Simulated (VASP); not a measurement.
Wanted: the native input for a VASP 6.6.1 run.

```yaml
Task: single point
Functional: r2SCAN
Potentials_or_basis: VASP PAW PBE potentials, release 64 (Zn, F)
Cutoff: 660 eV
k_mesh: 6 × 6 × 8
Occupations: gaussian, width 0.02 eV
Spin: no spin polarisation
Dipole_correction: no
Further_INCAR_settings: ALGO = Normal; EDIFF = 1e-06; NBANDS = 35
```

ZnF2:

```
CELL_PARAMETERS angstrom
4.79656 0.00000 0.00000
0.00000 4.79656 0.00000
0.00000 0.00000 3.07177
ATOMIC_POSITIONS crystal
Zn 0.50000 0.50000 0.50000
Zn 0.00000 0.00000 0.00000
F 0.69646 0.69646 0.00000
F 0.80354 0.19646 0.50000
F 0.30354 0.30354 0.00000
F 0.19646 0.80354 0.50000
```

This cell differs from its parent crystal: biaxial strain in the a-b plane: +2.0 %, then relaxed in part.

These files were run (other wordings do the same):

POSCAR

```
ZnF2
1.0
    4.7965565227      0.0000000000      0.0000000000
    0.0000000000      4.7965565227      0.0000000000
    0.0000000000      0.0000000000      3.0717708683
Zn F
2 4
Direct
    0.5000000000      0.5000000000      0.5000000000
    0.0000000000      0.0000000000      0.0000000000
    0.6964608951      0.6964608951      0.0000000000
    0.8035391049      0.1964608951      0.5000000000
    0.3035391049      0.3035391049      0.0000000000
    0.1964608951      0.8035391049      0.5000000000
```

INCAR.step1

```
SYSTEM = ZnF2
  ALGO = Normal
  EDIFF = 1E-5
  ENCUT = 660
  GGA = PE
  GGA_COMPAT = .FALSE.
  ISMEAR = 0
  LASPH = .TRUE.
  LCHARG = .FALSE.
  LREAL = .FALSE.
  LWAVE = .TRUE.
  NBANDS = 35
  NELM = 120
  PREC = Accurate
  SIGMA = 0.02
```

INCAR.step2

```
SYSTEM = ZnF2
  ALGO = Normal
  EDIFF = 1E-6
  ENCUT = 660
  GGA_COMPAT = .FALSE.
  ISIF = 2
  ISMEAR = 0
  ISTART = 1
  LASPH = .TRUE.
  LCHARG = .TRUE.
  LELF = .TRUE.
  LMIXTAU = .TRUE.
  LREAL = .FALSE.
  LVHAR = .TRUE.
  LWAVE = .FALSE.
  METAGGA = R2SCAN
  NBANDS = 35
  NELM = 120
  PREC = Accurate
  SIGMA = 0.02
```

KPOINTS

```
k-points
0
G
  6 6 8
  0 0 0
```

Potentials or basis: VASP PAW PBE potentials, release 64 (Zn, F).

Launch:

```bash
$ cat potpaw_PBE.64/Zn/POTCAR potpaw_PBE.64/F/POTCAR > POTCAR
$ cp INCAR.step1 INCAR
$ mpirun -np 1 vasp_std > vasp.out
$ cp INCAR.step2 INCAR
$ mpirun -np 1 vasp_std > vasp.out
```

Results of the run:

```json
{"Pressure": "-1.5 GPa", "Largest force": "0.031 eV/Å", "Band gap on the k mesh": "4.28 eV"}
```

Caveat: the cell differs from its parent crystal (biaxial strain in the a-b plane: +2.0 %, then relaxed in part); the PAW data sets were made with another functional, which shifts forces and pressure a little.

Run time: 9.3 min on 1 thread of Intel(R) Xeon(R) Platinum 8259CL CPU @ 2.50GHz (Skylake/Cascade Lake), with other jobs on the host, peak memory 0.3 GiB.
